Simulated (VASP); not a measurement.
Input of a VASP 6.6.1 run:

Contents of INCAR:

```
SYSTEM = SiW6
  ALGO = Normal
  DIPOL = 0.5 0.5 0.316
  EDIFF = 1E-7
  ENCUT = 520
  GGA = PE
  IDIPOL = 3
  ISIF = 2
  ISMEAR = 0
  IVDW = 12
  LASPH = .TRUE.
  LCHARG = .TRUE.
  LDIPOL = .TRUE.
  LELF = .TRUE.
  LREAL = .FALSE.
  LVACPOTAV = .TRUE.
  LVHAR = .TRUE.
  LWAVE = .FALSE.
  NBANDS = 53
  NELM = 100
  PREC = Accurate
  SIGMA = 0.1
```

KPOINTS

```
k-points
0
G
  6 6 1
  0 0 0
```

File POSCAR:

```
SiW6
1.0
    4.4682526324      0.0000000000      0.0000000000
   -2.2341263162      3.8696202902      0.0000000000
    0.0000000000      0.0000000000     21.7259061349
W Si
6 1
Direct
    0.6666666667      0.3333333333      0.1841119986
    0.3333333333      0.6666666667      0.2260931360
    0.0000000000      0.0000000000      0.2680742733
    0.6666666667      0.3333333333      0.3070897866
    0.3333333333      0.6666666667      0.3466976876
    0.0000000000      0.0000000000      0.3832248047
    0.0000000000      0.2222222222      0.4982948038
```

Potentials or basis: VASP PAW PBE potentials, release 64 (W_sv, Si).

Run with:

```console
$ cat potpaw_PBE.64/W_sv/POTCAR potpaw_PBE.64/Si/POTCAR > POTCAR
$ mpirun -np 1 vasp_std > vasp.out
```

(1) Predict the largest force.

(2) Estimate the dispersion energy per atom.

(3) Predict the band gap on the k mesh.

Results:

(1) 2.326 eV/Å.

(2) -0.408 eV.

(3) zero (bands 44 and 45 overlap by 0.30 eV).

Caveat: spin-orbit coupling is left out, which moves the levels of the heavy elements.

The PBE+D3(BJ) single point behind this (7 atoms in its input) took 45 min on one MPI rank of Intel Xeon 8259CL. The host was shared with other jobs.
